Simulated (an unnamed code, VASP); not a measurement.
One calculation of Mg7Se, two programs

```
Mg Se
1.0
     0.00000    4.11896    4.11896
     4.11896    0.00000    4.11896
     4.11896    4.11896    0.00000
Mg Se
7 1
Direct
  0.00000 0.00000 0.50000
  0.50000 0.00000 0.50000
  0.00000 0.50000 0.50000
  0.50000 0.50000 0.00000
  0.00000 0.50000 0.00000
  0.50000 0.00000 0.00000
  0.50000 0.50000 0.50000
  0.00000 0.00000 0.00000
```

Change from the starting cell: species swapped into the Zn7Mo type (Fm-3m, No. 225).

Alike in both runs: task relaxation of cell and atoms; functional PBE; k mesh 4 × 4 × 4; occupations gaussian, width 0.2 eV; no spin polarisation.

```csv
,VASP,unnamed code
version,VASP 6.6.1,unnamed code
potentials or method,"VASP PAW PBE potentials, release 64 (Mg, Se), cutoff 600 eV","scalar-relativistic, plane waves, PAW"
valence electrons in the cell,20,86
```

The unnamed code gave:

| Quantity | Value |
| --- | --- |
| gap on the k mesh at the Fermi level, each at its own relaxed structure (eV) | none |
| relaxed volume (Å³/atom) | 22.39 |
| relaxed cell length with the largest relative difference (Å) | 6.327 |

**Question.** Which values does VASP return?

**Answer.** gap on the k mesh at the Fermi level, each at its own relaxed structure (eV): none; relaxed volume (Å³/atom): 22.12; relaxed cell length with the largest relative difference (Å): 6.301.

A gap of «none» marks a metal or a gap that the smearing closes. VASP's potentials hold 20 valence electrons a cell and the unnamed code's 86, so a difference there can come from the potentials and not from the codes.

Noted on VASP's run: the volume moved by over 15 %.

Cost of the runs:

|  | VASP | unnamed code |
| --- | --- | --- |
| wall time | not given | 8.9 s |
| run on | 1 core | 1 thread |
| processor | Intel Xeon 6975P-C (Granite Rapids) | Intel Xeon 6975P-C (Granite Rapids) |
| launch command | `mpirun -np 1 vasp_std > vasp.out` | `dft run input.yaml --threads 1 --pin off --max-ram 2560MiB --backend cpu --events-out ev --progress --plain --runs-dir out` |

Each run was timed once on a shared host, so it is rough. The unnamed code's time covers its whole relaxation, of 5 steps. The unnamed code was a development build. These times show the scale of the cost.
